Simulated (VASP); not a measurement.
Input of a VASP 6.6.1 run:

File INCAR:

```
  PREC = Accurate
  ENCUT = 400
  EDIFF = 1E-6
  ISMEAR = 0
  SIGMA = 0.005
  LREAL = False
  LASPH = True
  NELM = 120
  ALGO = Normal
  ISIF = 2
  LWAVE = False
  LCHARG = True
  GGA = PE
  LELF = True
  LVHAR = True
  ISYM = 0
  NBANDS = 21
  GGA_COMPAT = False
  NELMDL = -8
```

File KPOINTS:

```
Automatic mesh
0
Gamma
  1 1 1
```

The input POSCAR:

```
SiHCl3
1.0
   14.0000000000      0.0000000000      0.0000000000
    0.0000000000     14.5000000000      0.0000000000
    0.0000000000      0.0000000000     15.0000000000
Cl Si H
3 1 1
Direct
    0.3988859017      0.6154330940      0.4311258020
    0.3948411249      0.3850463223      0.4343672783
    0.6034316497      0.4967670340      0.4256564117
    0.4675117230      0.4997312106      0.4755162923
    0.4713545746      0.5011676332      0.5739481943
```

Potentials or basis: VASP PAW PBE potentials, release 64 (Cl, Si, H).

The run is started by

```bash
$ cat potpaw_PBE.64/Cl/POTCAR potpaw_PBE.64/Si/POTCAR potpaw_PBE.64/H/POTCAR > POTCAR
$ mpirun -np 1 vasp_gam > vasp.out
```

Task: Predict the largest force.

Result: 0.052 eV/Å.

Task: Predict the gap between the frontier levels.

Result: 6.53 eV.

Forces on the atoms (eV/Å):
```
Cl   0.022 -0.037  0.012
Cl   0.025  0.038  0.012
Cl  -0.049  0.001  0.018
Si   0.000 -0.001 -0.038
H    0.002 -0.001 -0.005
```

The PBE single point behind this (5 atoms in its input) took 5.5 min on one MPI rank of Intel Xeon (Emerald Rapids). The host was shared with other jobs, which can slow a run.
